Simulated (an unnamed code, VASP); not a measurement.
One calculation of AlB5As6, two programs

File INCAR:

```
ALGO     = Normal         # electronic algorithm
EDIFF    = 1E-7           # SCF threshold, eV
EDIFFG   = -0.01          # ionic threshold
ENCUT    = 500            # plane-wave cutoff, eV
GGA      = PE             # functional
GGA_COMPAT= False        
IBRION   = 2              # ionic algorithm
ISIF     = 3              # what is computed and relaxed
ISMEAR   = 0              # smearing method
LASPH    = True           # aspherical terms in the spheres
LCHARG   = False          # write CHGCAR
LREAL    = False          # projectors in reciprocal space
LWAVE    = False          # write WAVECAR
NELM     = 120            # most SCF steps
NELMIN   = 4            
NSW      = 100            # ionic steps
PREC     = Accurate       # precision mode
SIGMA    = 0.02           # smearing width, eV
```

File KPOINTS:

```
k-points
0
Gamma
  6 6 4
```

The input POSCAR:

```
AlB5As6
1.0
    5.5426962617     -2.4901765178      0.0000000000
    5.5426962617      2.4901765178      0.0000000000
   -2.2074543887      0.0000000000      6.6788831503
Al B As
1 5 6
Direct
    0.9959491533      0.0040508467      0.0000000000
    0.0070956426      0.9929043574      0.5000000000
    0.3296697527      0.3293666664      0.6563378185
    0.6655277935      0.6689979265      0.8251701164
    0.3310020735      0.3344722065      0.1748298836
    0.6706333336      0.6703302473      0.3436621815
    0.2785059109      0.7269758595      0.2714810330
    0.2730241405      0.7214940891      0.7285189670
    0.5351827431      0.0989615714      0.9056228167
    0.9010384286      0.4648172569      0.0943771833
    0.5878632863      0.0754922587      0.4196331967
    0.9245077413      0.4121367137      0.5803668033
```

Input for the unnamed code:

```yaml
crystal:
  lattice:
    - [5.5426962617, -2.4901765178, 0.0]
    - [5.5426962617, 2.4901765178, 0.0]
    - [-2.2074543887, 0.0, 6.6788831503]
  atoms:
    - { symbol: Al, position: [0.9959491533, 0.0040508467, 0.0] }
    - { symbol: B, position: [0.0070956426, 0.9929043574, 0.5] }
    - { symbol: B, position: [0.3296697527, 0.3293666664, 0.6563378185] }
    - { symbol: B, position: [0.6655277935, 0.6689979265, 0.8251701164] }
    - { symbol: B, position: [0.3310020735, 0.3344722065, 0.1748298836] }
    - { symbol: B, position: [0.6706333336, 0.6703302473, 0.3436621815] }
    - { symbol: As, position: [0.2785059109, 0.7269758595, 0.271481033] }
    - { symbol: As, position: [0.2730241405, 0.7214940891, 0.728518967] }
    - { symbol: As, position: [0.5351827431, 0.0989615714, 0.9056228167] }
    - { symbol: As, position: [0.9010384286, 0.4648172569, 0.0943771833] }
    - { symbol: As, position: [0.5878632863, 0.0754922587, 0.4196331967] }
    - { symbol: As, position: [0.9245077413, 0.4121367137, 0.5803668033] }
basis:
  ecutwfc: 420
kpoints:
  mp_grid: { grid: [6, 6, 4] }
hamiltonian:
  xc: pbe
scf:
  occupations: { method: gaussian, width: 0.02 }
output:
  forces: true
  stress: true
  eigenvalues: true
  write_density: true
  write_potential: true
  elf: true
  volumetric_format: npy
relax:
  adjacent_minimum: "off"
  f_tol: 0.01
  max_steps: 80
  cell: { stress_tol: 0.05 }
```

Alike in both runs: task relaxation of cell and atoms; functional PBE; k mesh 6 × 6 × 4; occupations gaussian, width 0.02 eV; no spin polarisation.

|  | VASP | unnamed code |
| --- | --- | --- |
| version | VASP 6.6.1 | unnamed code |
| potentials or method | VASP PAW PBE potentials, release 64 (Al, B, As) | scalar-relativistic, plane waves, PAW |
| plane-wave cutoff (eV) | 500 | 420 |
| valence electrons in the cell | 48 | 108 |

VASP gave:

- gap on the k mesh at the Fermi level, each at its own relaxed structure (eV): 1.01
- relaxed volume (Å³/atom): 15.43
- relaxed length of the cell vector where the two differ most in proportion (Å): 7.047

What did the unnamed code give for the same quantities?

gap on the k mesh at the Fermi level, each at its own relaxed structure (eV): 1.01; relaxed volume (Å³/atom): 15.37; relaxed length of the cell vector where the two differ most in proportion (Å): 7.037.

VASP's potentials hold 48 valence electrons a cell and the unnamed code's 108, so a difference there can come from the potentials and not from the codes.

Cost of the runs:

- unnamed code: 298 s of wall time on 1 thread of an AMD EPYC (Zen 3), started by `dft run input.yaml --threads 1 --pin off --max-ram 2560MiB --backend cpu --events-out ev --progress --plain --runs-dir out`.

Each run was timed once on a host shared with other jobs, which can slow it. The unnamed code's time covers its whole relaxation, of 4 steps. The unnamed code was a development build. These times show the scale of the cost.
